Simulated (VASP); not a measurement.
Crystal: PbF2.

```xyz
3
Lattice="3.5832 0.0000 0.0000 -1.7916 3.1031 0.0000 0.0000 0.0000 5.7804" Properties=species:S:1:pos:R:3 pbc="T T T"
Pb    0.0000    0.0000    0.0000
F     0.0000    2.0688    1.4567
F     1.7916    1.0344    4.3238
```

| Quantity | Value |
| --- | --- |
| Program | VASP 6.6.1 |
| Task | relaxation of cell and atoms |
| Functional | PBEsol |
| Potentials or basis | VASP PAW PBE potentials, release 64 (Pb_d, F) |
| Cutoff | 600 eV |
| k mesh | 12 × 12 × 6 |
| Occupations | gaussian, width 0.05 eV |
| Spin | no spin polarisation |

At the start: pressure -2.5 GPa; volume 21.42 Å³/atom.

Where does the relaxation end?

Over 26 steps the energy falls by 179.4 meV/atom and the volume is 19.20 Å³/atom (-10.4 %); space group P-3m1 (No. 164, to 0.1 Å) before and after.

Step by step:
| step | energy change (eV) | largest force (eV/Å) | pressure (GPa) | volume (Å³) |
| --- | --- | --- | --- | --- |
| 1 | 0.0000 | 1.1780 | -2.51 | 64.27 |
| 2 | -0.2416 | 0.4575 | 1.67 | 61.11 |
| 3 | -0.2991 | 0.0924 | 5.48 | 58.70 |
| 4 | -0.4641 | 0.1041 | 1.81 | 61.24 |
| 5 | -0.5121 | 0.2702 | -2.29 | 64.29 |
| 6 | -0.5172 | 0.2352 | -1.25 | 63.48 |
| 7 | -0.5296 | 0.1284 | -0.80 | 62.83 |
| 8 | -0.5354 | 0.0012 | -0.27 | 61.97 |
| 9 | -0.5354 | 0.0056 | -0.24 | 61.94 |
| 10 | -0.5356 | 0.0219 | 0.05 | 61.69 |
| 11 | -0.5356 | 0.0190 | -0.01 | 61.73 |
| 12 | -0.5357 | 0.0168 | 0.00 | 61.69 |
| 13 | -0.5358 | 0.0113 | -0.02 | 61.56 |
| 14 | -0.5360 | 0.0004 | -0.04 | 61.31 |
| 15 | -0.5361 | 0.0225 | -0.10 | 60.80 |
| 16 | -0.5362 | 0.0208 | -0.07 | 60.72 |
| 17 | -0.5363 | 0.0157 | 0.00 | 60.45 |
| 18 | -0.5365 | 0.0052 | 0.16 | 59.93 |
| 19 | -0.5366 | 0.0068 | 0.14 | 59.86 |
| 20 | -0.5370 | 0.0128 | 0.04 | 59.64 |
| 21 | -0.5374 | 0.0232 | -0.11 | 59.21 |
| 22 | -0.5375 | 0.0426 | -0.43 | 58.35 |
| 23 | -0.5376 | 0.0335 | -0.27 | 58.76 |
| 24 | -0.5378 | 0.0283 | -0.23 | 58.53 |
| 25 | -0.5380 | 0.0139 | -0.10 | 57.82 |
| 26 | -0.5381 | 0.0095 | -0.06 | 57.59 |

Final structure:
```
CELL_PARAMETERS angstrom
3.90747 0.00000 0.00000
-1.95374 3.38397 0.00000
0.00000 0.00000 4.35572
ATOMIC_POSITIONS crystal
Pb 0.00000 0.00000 0.00000
F 0.33333 0.66667 0.23112
F 0.66667 0.33333 0.76888
```

Caveat: a cell axis changed by over 15 % at a fixed basis, so the end point is rough; the PAW data sets were made with another functional, which shifts forces and pressure a little.

The PBEsol cell relaxation behind this (3 atoms in its input) took 16 min (wall time) on one MPI rank of Intel Xeon 6975P-C (Granite Rapids). Launch command: `mpirun -np 1 vasp_std > vasp.out`. The host was shared, so the time is rough.
